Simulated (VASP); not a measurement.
SnO2, 3 atoms in the cell. The cell holds a slab with vacuum, 3 atoms: a = 3.062 Å, b = 3.062 Å, c = 28.886 Å, α = 90.00°, β = 90.00°, γ = 120.00°. 

- Program: VASP 6.6.1
- Task: single point
- Functional: PBE
- Potentials or basis: VASP PAW PBE potentials, release 64 (Sn_d, O)
- Cutoff: 520 eV
- k mesh: 12 × 12 × 1
- Occupations: fermi-dirac, width 0.02 eV
- Spin: no spin polarisation
- Dipole correction: yes
- Further INCAR settings: ALGO = Normal; EDIFF = 1e-07; NBANDS = 20

Potentials or basis: VASP PAW PBE potentials, release 64 (Sn_d, O).

Launch:

```console
$ cat potpaw_PBE.64/Sn_d/POTCAR potpaw_PBE.64/O/POTCAR > POTCAR
$ mpirun -np 1 vasp_std > vasp.out
```

Hardware: 1 thread of Intel(R) Xeon(R) 6975P-C (Granite Rapids), on a shared host.

Q: Estimate the wall time of this run.

A: Run time: 56 s on 1 thread of Intel(R) Xeon(R) 6975P-C (Granite Rapids), on a shared host, peak memory 0.37 GiB. Counts: scf iterations 21, k points 19.
